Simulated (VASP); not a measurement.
Here is a VASP 6.6.1 calculation.

INCAR

```
SYSTEM = HfB2
  PREC = Accurate
  ENCUT = 500
  EDIFF = 1E-8
  ISMEAR = -1
  SIGMA = 0.15
  LREAL = .FALSE.
  LASPH = .TRUE.
  NELM = 120
  ALGO = Normal
  ISIF = 2
  LWAVE = .FALSE.
  LCHARG = .FALSE.
  NBANDS = 15
  IBRION = 8
  NSW = 1
  GGA_COMPAT = .FALSE.
```

File KPOINTS:

```
regular mesh
0
G
  12 12 10
  0 0 0
```

Contents of POSCAR:

```
HfB2
1.0
    3.1033323696      0.0000000000      0.0000000000
   -1.5516661848      2.6875646685      0.0000000000
    0.0000000000      0.0000000000      3.4221228553
Hf B
1 2
Direct
    0.0000000000      0.0000000000      0.0000000000
    0.3333333333      0.6666666667      0.5000000000
    0.6666666667      0.3333333333      0.5000000000
```

Potentials or basis: VASP PAW LDA potentials, release 64 (Hf_pv, B).

Launch:

```console
$ cat potpaw_LDA.64/Hf_pv/POTCAR potpaw_LDA.64/B/POTCAR > POTCAR
$ mpirun -np 1 vasp_std > vasp.out
```

**Question.** Predict the highest phonon frequency at Γ.

**Answer.** 832 cm⁻¹.

Phonon frequencies in cm⁻¹ (negative: imaginary):
| q point | frequencies |
| --- | --- |
| (0.000, 0.000, 0.000) | 0 0 0 459 459 488 564 832 832 |

Timing: the LDA phonon run behind this took 6.9 min on one MPI rank of Intel Xeon 8481C. The host was shared with other jobs.
